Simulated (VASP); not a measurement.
Wanted: the native input for a VASP 6.6.1 run.

```
Task                   : single point
Functional             : PBEsol
Potentials or basis    : VASP PAW PBE potentials, release 64 (Hg, Te)
Cutoff                 : 400 eV
k mesh                 : 6 × 6 × 4
Occupations            : fermi-dirac, width 0.05 eV
Spin                   : no spin polarisation
Dipole correction      : no
Further INCAR settings : ALGO = Normal; EDIFF = 1e-06; NBANDS = 26
```

The structure of HgTe lies in POSCAR:

```
HgTe
1.0
    3.2446380000      3.2446380000      0.0000000000
   -3.2446380000      3.2446380000      0.0000000000
    0.0000000000      0.0000000000      6.5373904387
Hg Te
2 2
Direct
    0.0000000000      0.0000000000      0.0000000000
    0.5000000000      0.5000000000      0.5000000000
    0.5000000000      0.0000000000      0.2500000000
    0.0000000000      0.5000000000      0.7500000000
```

These files were run (other wordings do the same):

INCAR

```
ALGO = Normal
EDIFF = 1E-6
ENCUT = 400
GGA = PS
GGA_COMPAT = F
ISIF = 2
ISMEAR = -1
LASPH = T
LCHARG = F
LREAL = F
LWAVE = F
NBANDS = 26
NELM = 120
PREC = Accurate
SIGMA = 0.05
```

KPOINTS

```
k-points
0
Gamma
  6 6 4
```

Potentials or basis: VASP PAW PBE potentials, release 64 (Hg, Te).

The run is started by

```sh
$ cat potpaw_PBE.64/Hg/POTCAR potpaw_PBE.64/Te/POTCAR > POTCAR
$ mpirun -np 1 vasp_std > vasp.out
```

It gave:

- Pressure: 0.2 GPa
- Band gap on the k mesh: zero (filled and empty bands touch)

Caveat: semilocal functionals underestimate gaps, and a narrow one can read as zero; the PAW data sets were made with another functional, which shifts forces and pressure a little; spin-orbit coupling is left out, which moves the levels of the heavy elements.

Wall time 56 s on 1 thread of Intel Xeon 8481C, with other jobs on the host, peak memory 0.23 GiB.
